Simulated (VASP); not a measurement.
# C18F in VASP: a series of runs

C18F is run at these levels: PBE; tasks: single point.

Everything below comes from runs of VASP 6.6.1. Logs are shortened: lines on timing, memory, paths and dates and some standing lists are left out, and cuts for length are marked.

## Step 1: The cell of the first run

The cell holds a slab with vacuum, 19 atoms: a = 7.398 Å, b = 7.398 Å, c = 13.000 Å, α = 90.00°, β = 90.00°, γ = 120.00°.

## Step 2: Single point, PBE, collinear spin, zero start

Contents of INCAR:

```
  PREC = Accurate
  ENCUT = 520
  EDIFF = 1E-6
  ISMEAR = 0
  SIGMA = 0.05
  LREAL = False
  LASPH = True
  NELM = 200
  ALGO = Normal
  ISIF = 2
  LWAVE = False
  LCHARG = False
  ISPIN = 2
  MAGMOM = 0 0 0 0 0 0 0 0 0 0 0 0 0 0 0 0 0 0 0
  LORBIT = 11
  GGA = PE
  NBANDS = 58
  GGA_COMPAT = False
  NELMDL = -8
```

Contents of KPOINTS:

```
regular mesh
0
Gamma
  2 2 1
```

Contents of POSCAR:

```
C18F
1.0
    7.3980000000      0.0000000000      0.0000000000
   -3.6990000000      6.4068560000      0.0000000000
    0.0000000000      0.0000000000     13.0000000000
C F
18 1
Direct
    0.0057795508      0.0065209831      0.0727023077
    0.2281116022      0.1173616201      0.0736662308
    0.0055544319      0.3398379798      0.0735329231
    0.2276355213      0.4510012399      0.0782495385
    0.0054156556      0.6733068450      0.0727389231
    0.2278496851      0.7839970182      0.0725420769
    0.3391075985      0.0064693197      0.0726408462
    0.5615411113      0.1171679214      0.0727716923
    0.3392294494      0.3394480850      0.0784754615
    0.5613508546      0.4506068187      0.0736252308
    0.3388525547      0.6731195457      0.0734560000
    0.5611334891      0.7839144504      0.0725910769
    0.6723721945      0.0062937266      0.0721987692
    0.8947354193      0.1175159860      0.0726723846
    0.6722150808      0.3396058847      0.0726424615
    0.8946910613      0.4508890164      0.0726067692
    0.6721660540      0.6729082096      0.0726439231
    0.8945429051      0.7841442043      0.0722200769
    0.2858777468      0.3961050475      0.2357161538
```

Potentials or basis: VASP PAW PBE potentials, release 64 (C, F).

Command:

```
> cat potpaw_PBE.64/C/POTCAR potpaw_PBE.64/F/POTCAR > POTCAR
> mpirun -np 1 vasp_std > vasp.out
```

OUTCAR:

```text
PREC = Accurate
   ENCUT = 520
   EDIFF = 1E-6
   ISMEAR = 0
   LREAL = False
   LASPH = True
   NELM = 200
   ISIF = 2
   ISPIN = 2
   LORBIT = 11
   GGA = PE
   NELMDL = -8

 ion  position               nearest neighbor table
   1  0.006  0.007  0.073-  14 1.42   2 1.42  18 1.42
   2  0.228  0.117  0.074-   7 1.42   9 1.42   1 1.42
   3  0.006  0.340  0.074-  16 1.42   4 1.42  14 1.42
   4  0.228  0.451  0.078-   3 1.42  11 1.42   9 1.43
   5  0.005  0.673  0.073-  18 1.42  16 1.43   6 1.43
   6  0.228  0.784  0.073-  11 1.42   5 1.43   7 1.43
[... 10 lines left out ...]
  17  0.672  0.673  0.073-  12 1.42  10 1.42  18 1.42
  18  0.895  0.784  0.072-   5 1.42  17 1.42   1 1.42
  19  0.286  0.396  0.236-

  LATTYP: Found a hexagonal cell.
 ALAT       =     7.3980000000
 C/A-ratio  =     1.7572316842

  Lattice vectors:

 A1 = (   7.3980000000,   0.0000000000,   0.0000000000)
 A2 = (  -3.6990000000,   6.4068560000,   0.0000000000)
 A3 = (   0.0000000000,   0.0000000000,  13.0000000000)

Analysis of symmetry for initial positions (statically):
=====================================================================
 Subroutine PRICEL returns:
 Original cell was already a primitive cell.

 Routine SETGRP: Setting up the symmetry group for a
 hexagonal supercell.

 Subroutine GETGRP returns: Found  1 space group operations
 (whereof  1 operations were pure point group operations)
 out of a pool of 24 trial point group operations.

The static configuration has the point symmetry C_1 .

Analysis of symmetry for dynamics (positions and initial velocities):
=====================================================================
 Subroutine PRICEL returns:
 Original cell was already a primitive cell.

 Routine SETGRP: Setting up the symmetry group for a
 hexagonal supercell.

 Subroutine GETGRP returns: Found  1 space group operations
 (whereof  1 operations were pure point group operations)
 out of a pool of 24 trial point group operations.

The dynamic configuration has the point symmetry C_1 .

Analysis of structural, dynamic, and magnetic symmetry:
=====================================================================
 Subroutine PRICEL returns:
 Original cell was already a primitive cell.

 Routine SETGRP: Setting up the symmetry group for a
 hexagonal supercell.

 Subroutine GETGRP returns: Found  1 space group operations
 (whereof  1 operations were pure point group operations)
 out of a pool of 24 trial point group operations.

The overall configuration has the point symmetry C_1 .

 Subroutine INISYM returns: Found  1 space group operations
 (whereof  1 operations are pure point group operations),
 and found     1 'primitive' translations

----------------------------------------------------------------------------------------

                                     Primitive cell

  volume of cell :     616.1730

  direct lattice vectors                    reciprocal lattice vectors
     7.398000000  0.000000000  0.000000000     0.135171668  0.078041398  0.000000000
    -3.699000000  6.406856000  0.000000000     0.000000000  0.156082796  0.000000000
     0.000000000  0.000000000 13.000000000     0.000000000  0.000000000  0.076923077

  length of vectors
     7.398000000  7.398000054 13.000000000     0.156082797  0.156082796  0.076923077

  position of ions in fractional coordinates (direct lattice)
     0.005779551  0.006520983  0.072702308
     0.228111602  0.117361620  0.073666231
     0.005554432  0.339837980  0.073532923
     0.227635521  0.451001240  0.078249539
     0.005415656  0.673306845  0.072738923
     0.227849685  0.783997018  0.072542077
[... 11 lines left out ...]
     0.894542905  0.784144204  0.072220077
     0.285877747  0.396105048  0.235716154

  ion indices of the primitive-cell ions
   primitive index   ion index
[... 49 lines left out ...]
  0.500000  0.000000  0.000000      1.000000
  0.000000  0.500000  0.000000      1.000000
  0.500000  0.500000  0.000000      1.000000
   k-points           NKPTS =      4   k-points in BZ     NKDIM =      4   number of bands    NBANDS=     58
   number of dos      NEDOS =    301   number of ions     NIONS =     19
   total plane-waves  NPLWV = 307328
   dimension x,y,z NGX =    56 NGY =   56 NGZ =   98
   dimension x,y,z NGXF=   112 NGYF=  112 NGZF=  196
   ions per type =              18   1
   NGX,Y,Z   is equivalent  to a cutoff of  12.58, 12.58, 12.53 a.u.
   NGXF,Y,Z  is equivalent  to a cutoff of  25.17, 25.17, 25.06 a.u.
 SYSTEM =  unknown system
   PREC   = accura    normal or accurate (medium, high low for compatibility)
   ISTART =      0    job   : 0-new  1-cont  2-samecut
   ICHARG =      2    charge: 1-file 2-atom 10-const
   ISPIN  =      2    spin polarized calculation?
   LNONCOLLINEAR =      F non collinear calculations
   LSORBIT =      F    spin-orbit coupling
   LASPH  =      T    aspherical Exc in radial PAW
   ENCUT  =  520.0 eV  38.22 Ry    6.18 a.u.  13.76 13.76 24.17*2*pi/ulx,y,z
   NELM   =    200;   NELMIN=  2; NELMDL= -8     # of ELM steps
   EDIFF  = 0.1E-05   stopping-criterion for ELM
   LREAL  =      F    real-space projection
   EDIFFG = 0.1E-04   stopping-criterion for IOM
   NSW    =      0    number of steps for IOM
   IBRION =     -1    ionic relax: 0-MD 1-quasi-New 2-CG
   NFREE  =      0    steps in history (QN), initial steepest desc. (CG)
   ISIF   =      2    stress and relaxation
   ISYM   =      2    0-nonsym 1-usesym 2-fastsym
   POTIM  = 0.5000    time-step for ionic-motion
   TEBEG  =    0.0;   TEEND  =   0.0 temperature during run
   PSTRESS=    0.0 pullay stress
   NELECT =      79.0000    total number of electrons
   NUPDOWN=      -1.0000    fix difference up-down
   EMIN   =  10.00;   EMAX   =-10.00  energy-range for DOS
   EFERMI =   0.00;   METHOD = LEGACY
   ISMEAR =     0;   SIGMA  =   0.05  broadening in eV -4-tet -1-fermi 0-gaus
   EFERMI_NEDOS =   21; number of points for ismear=-14 and -15
   IALGO  =     38    algorithm
   IMIX   =      4    mixing-type and parameters
     AMIX     =   0.40;   BMIX     =  1.00
     AMIX_MAG =   1.60;   BMIX_MAG =  1.00
  volume/ion in A,a.u.               =      32.43       218.85
  Fermi-wavevector in a.u.,A,eV,Ry     =   0.825499  1.559966  9.271661  0.681448
  Thomas-Fermi vector in A             =   1.937368
   LORBIT       =     11    0 simple, 1 ext, 2 COOP (PROOUT), +10 PAW based schemes
   GGA     = PE    functional components
   LHFCALC =     F    Hartree Fock is set to
   AEXX    =    0.0000 exact exchange contribution
   IVDW    =     0    specifies the selected vdW correction
   LEPSILON=     F    determine dielectric tensor
   LRPA    =     F    only Hartree local field effects (RPA)
 spin polarized calculation
 Gauss-broadening in eV      SIGMA  =   0.05
  energy-cutoff  :      520.00
  volume of cell :      616.17
 maximum number of plane-waves:     16651
 NGX is ok and might be reduce to    56

 number of electron      78.9999999 magnetization       0.0000000

 number of electron      78.9999999 magnetization      -0.0000000

 Free energy of the ion-electron system (eV)
  ---------------------------------------------------
  ext. energy  EPLUGINS =         0.00000000
  ---------------------------------------------------
  free energy    TOTEN  =      -168.21196329 eV

  energy without entropy =     -168.21196329  energy(sigma->0) =     -168.21196329

 E-fermi :  -2.9434     XC(G=0):  -3.5561

 val. band max:       -3.1717880153   @ k =   0.0000   0.5000   0.0000
 cond. band min:      -2.7124855451   @ k =   0.0000   0.0000   0.0000
 fundamental gap:      0.4593024703
 Fermi energy:        -2.9434050000

 spin component 1

 k-point     1 :       0.0000    0.0000    0.0000
  band No.  band energies     occupation
      1     -22.8099      1.00000
      2     -22.1739      1.00000
      3     -19.7440      1.00000
      4     -19.7347      1.00000
      5     -19.7318      1.00000
      6     -19.7040      1.00000
[... 205 lines left out ...]
     50       3.6317      0.00000
     51       3.6765      0.00000
 Fermi energy:        -2.9434050000

 spin component 2

 k-point     1 :       0.0000    0.0000    0.0000
  band No.  band energies     occupation
      1     -22.8099      1.00000
      2     -22.1739      1.00000
      3     -19.7440      1.00000
      4     -19.7347      1.00000
      5     -19.7318      1.00000
      6     -19.7040      1.00000
[... 205 lines left out ...]
     50       3.6317      0.00000
     51       3.6765      0.00000
 [bands above 51 left out]

------------------------ aborting loop because EDIFF is reached ----------------------------------------

  FORCE on cell =-STRESS in cart. coord.  units (eV):
  Direction    XX          YY          ZZ          XY          YZ          ZX
  --------------------------------------------------------------------------------------
  -------------------------------------------------------------------------------------
  Total       -0.3792903     -0.2791891     -0.2033698      0.0896270     -0.0207785      0.0076896
  in kB       -0.9862332     -0.7259494     -0.5288037      0.2330487     -0.0540284      0.0199945
  external PRESSURE =      -0.7469955 kB  Pullay stress =       0.0000000 kB

 VOLUME and BASIS-vectors are now :
 -----------------------------------------------------------------------------
  energy-cutoff  :      520.00
  volume of cell :      616.17
      direct lattice vectors                 reciprocal lattice vectors
     7.398000000  0.000000000  0.000000000     0.135171668  0.078041398  0.000000000
    -3.699000000  6.406856000  0.000000000     0.000000000  0.156082796  0.000000000
     0.000000000  0.000000000 13.000000000     0.000000000  0.000000000  0.076923077

 POSITION                                       TOTAL-FORCE (eV/Angst)
 -----------------------------------------------------------------------------------
      0.01864      0.04178      0.94513         0.002907      0.002986     -0.001708
      1.25345      0.75192      0.95766        -0.003450     -0.011479     -0.004219
     -1.21597      2.17729      0.95593         0.005362      0.009764      0.003989
      0.01579      2.88950      1.01724         0.001608      0.010100     -0.020550
     -2.45050      4.31378      0.94561        -0.003614      0.000187      0.000103
     -1.21437      5.02296      0.94305        -0.004281     -0.000319      0.002781
[... 11 lines left out ...]
      3.71728      5.02390      0.93886         0.000515      0.003230      0.000102
      0.64973      2.53779      3.06431         0.003868     -0.010444      0.015589
 -----------------------------------------------------------------------------------
    total drift:                               -0.000143      0.000037      0.000657

  FREE ENERGIE OF THE ION-ELECTRON SYSTEM (eV)
  ---------------------------------------------------
  free  energy   TOTEN  =      -168.2119632856 eV

  energy  without entropy=     -168.2119632856  energy(sigma->0) =     -168.21196329

 total charge

# of ion       s       p       d       tot
------------------------------------------
    1        0.864   1.779   0.000   2.643
    2        0.864   1.782   0.000   2.646
    3        0.864   1.782   0.000   2.646
    4        0.867   1.749   0.000   2.616
    5        0.862   1.788   0.000   2.650
    6        0.865   1.777   0.000   2.642
[... 11 lines left out ...]
   18        0.864   1.782   0.000   2.646
   19        1.747   4.244   0.000   5.991
--------------------------------------------------
tot         17.304  36.232   0.000  53.536

 magnetization (x)

# of ion       s       p       d       tot
------------------------------------------
    1        0.000   0.000   0.000   0.000
    2        0.000   0.000   0.000   0.000
    3        0.000   0.000   0.000   0.000
    4        0.000   0.000   0.000   0.000
    5       -0.000   0.000   0.000   0.000
    6        0.000   0.000   0.000   0.000
[... 11 lines left out ...]
   18        0.000   0.000   0.000   0.000
   19       -0.000  -0.000   0.000  -0.000
--------------------------------------------------
tot          0.000  -0.000   0.000   0.000
```

Wall time 20 min (1 thread of Intel Xeon 8259CL, shared host); peak memory 0.97 GiB.

Results:

```yaml
Free_energy: -168.2120 eV
Largest_force: 0.023 eV/Å
Net_moment: 0.00 μB per cell
Valence_electrons_inside_the_program's_atomic_spheres: C 2.64, 2.65, 2.62 (each value once); F 5.99
```

Forces in eV/Å, atoms in the order of the input:
```
C    0.003  0.003 -0.002
C   -0.003 -0.011 -0.004
C    0.005  0.010  0.004
C    0.002  0.010 -0.021
C   -0.004  0.000  0.000
C   -0.004  0.000  0.003
C   -0.001  0.006 -0.002
C    0.002 -0.004  0.001
C   -0.007  0.011  0.011
C    0.002  0.002 -0.005
C   -0.008 -0.017  0.003
C    0.006  0.007  0.002
C    0.001 -0.001 -0.001
C    0.000  0.000 -0.001
C   -0.001  0.001 -0.001
C    0.005 -0.004 -0.002
C   -0.002 -0.004 -0.001
C    0.001  0.003  0.000
F    0.004 -0.010  0.016
```

Caveat: the k points lie up to 0.49 Å⁻¹ apart; there is no dipole correction, which matters where the two faces differ; no moment was typed at the start, so none could form.

(Continued in part 2 of 2.)
